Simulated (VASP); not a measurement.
# SnTe: single point with PBEsol

SnTe:

```
CELL_PARAMETERS angstrom
0.02363 3.15085 3.15085
3.15085 0.02363 3.15085
3.17448 3.17448 0.00000
ATOMIC_POSITIONS crystal
Sn 0.00000 0.00000 0.00000
Te 0.50000 0.50000 0.50000
```

* Program: VASP 6.6.1
* Task: single point
* Functional: PBEsol
* Potentials or basis: VASP PAW PBE potentials, release 64 (Sn_d, Te)
* Cutoff: 500 eV
* k mesh: 6 × 6 × 6
* Occupations: fermi-dirac, width 0.05 eV
* Spin: no spin polarisation
* Dipole correction: no
* Further INCAR settings: ALGO = Normal; EDIFF = 1e-06; NBANDS = 17

The pressure is -0.3 GPa and the band gap on the k mesh is 0.06 eV (least direct gap 0.14 eV).

Stress tensor (GPa, compression positive):
```
-0.33 -0.14  0.00
-0.14 -0.33  0.00
 0.00  0.00 -0.33
```

Levels at points of the mesh, in eV from the valence-band top:
```
           k point  band 8  band 9  band 10  band 11  band 12  band 13
(0.00, 0.00, 0.00)   -2.18   -2.12    -2.04     3.33     3.35     3.37
(0.50, 0.00, 0.00)   -1.82   -1.78    -0.08     0.06     0.31     0.36
(0.50, 0.50, 0.00)   -5.58   -3.81    -3.65     2.12     4.90     4.96
(0.00, 0.00, 0.50)   -1.77   -1.73     0.00     0.15     0.38     0.42
(0.50, 0.00, 0.50)   -5.58   -3.73    -3.73     2.12     4.92     4.93
```

Wall time 21 s on 1 thread of Intel Xeon 8481C, on a shared host, peak memory 0.21 GiB.

Caveat: semilocal functionals underestimate gaps, and a narrow one can read as zero; the PAW data sets were made with another functional, which shifts forces and pressure a little; spin-orbit coupling is left out, which moves the levels of the heavy elements. A k mesh can miss the band edges.
